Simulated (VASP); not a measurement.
# PbO: electric field gradients with LDA

The system is PbO.

```xyz
4
Lattice="4.0007 0.0000 0.0000 0.0000 4.0007 0.0000 0.0000 0.0000 5.0553" Properties=species:S:1:pos:R:3 pbc="T T T"
Pb    0.0000    2.0004    1.1885
Pb    2.0004    0.0000    3.8668
O     0.0000    0.0000    0.0000
O     2.0004    2.0004    0.0000
```

```yaml
Program: VASP 6.6.1
Task: electric field gradients
Functional: LDA
Potentials_or_basis: VASP PAW LDA potentials, release 64 (Pb_d, O_h)
Cutoff: 1000 eV
k_mesh: 7 × 7 × 6
Occupations: fermi-dirac, width 0.03 eV
Spin: no spin polarisation
Dipole_correction: no
Further_INCAR_settings: ALGO = Normal; EDIFF = 1e-08; NBANDS = 28
```

| Quantity | Value |
| --- | --- |
| Pressure | -3.1 GPa |
| Largest force | 0.366 eV/Å |
| Band gap on the k mesh | 1.47 eV (least direct gap 2.19 eV) |
| Largest electric field gradient by atom | Pb -218.9; O -2.7 V/Å² |

Forces on the atoms (eV/Å):
```
Pb   0.000  0.000 -0.366
Pb   0.000  0.000  0.366
O    0.000  0.000  0.000
O    0.000  0.000  0.000
```

Stress tensor (GPa, compression positive):
```
-3.37  0.00  0.00
 0.00 -3.37  0.00
 0.00  0.00 -2.59
```

Levels at points of the mesh, in eV from the valence-band top:
| k point | band 17 | band 18 | band 19 | band 20 | band 21 | band 22 | band 23 | band 24 |
| --- | --- | --- | --- | --- | --- | --- | --- | --- |
| (0.00, 0.00, 0.00) | -1.64 | -1.62 | -1.62 | -0.01 | 2.26 | 5.27 | 5.59 | 5.59 |
| (0.00, 0.00, 0.50) | -1.68 | -1.65 | -1.65 | -0.87 | 1.80 | 3.96 | 3.96 | 4.19 |

Electric field gradients, principal values (V/Å²):
| atom | least | middle | greatest (by size) |
| --- | --- | --- | --- |
| 1 Pb | 109.458 | 109.458 | -218.917 |
| 2 Pb | 109.458 | 109.458 | -218.917 |
| 3 O | 1.361 | 1.361 | -2.723 |
| 4 O | 1.361 | 1.361 | -2.723 |

Run time: 2.7 min on 1 thread of Intel(R) Xeon(R) 6975P-C (Granite Rapids) (shared host), peak memory 0.35 GiB.

Caveat: the cell stands under tension; without QUAD_EFG the Cq values of the log hold for a quadrupole moment of 1 mb, not for the nuclei; spin-orbit coupling is left out, which moves the levels of the heavy elements. A k mesh can miss the band edges.
